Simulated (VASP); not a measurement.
## W: single point with LDA

Crystal: W.

```xyz
1
Lattice="2.2824 0.0000 0.0000 0.0000 2.2824 0.0000 0.0000 0.0000 2.2824" Properties=species:S:1:pos:R:3 pbc="T T T"
W     0.0000    0.0000    0.0000
```

This isn't the form of W at room conditions, which is bcc.

```json
{
 "Program": "VASP 6.6.1",
 "Task": "single point",
 "Functional": "LDA",
 "Potentials or basis": "VASP PAW LDA potentials, release 64 (W_sv)",
 "Cutoff": "500 eV",
 "k mesh": "15 × 15 × 15",
 "Occupations": "fermi-dirac, width 0.08 eV",
 "Spin": "no spin polarisation",
 "Dipole correction": "no",
 "Further INCAR settings": "ALGO = Normal; EDIFF = 1e-06; NBANDS = 13"
}
```

```
Pressure               : 209.6 GPa
Band gap on the k mesh : zero (bands 7 and 8 overlap by 4.50 eV)
```

Levels at points of the mesh, in eV from the Fermi level:
```tsv
k point	band 5	band 6	band 7	band 8	band 9	band 10
(0.00, 0.00, 0.00)	-10.67	-7.53	-7.53	7.97	7.97	7.97
```

Run time: 15 s on 1 thread of Intel Xeon 8481C (shared host), peak memory 0.13 GiB.

Caveat: the cell stands under pressure; spin-orbit coupling is left out, which moves the levels of the heavy elements.
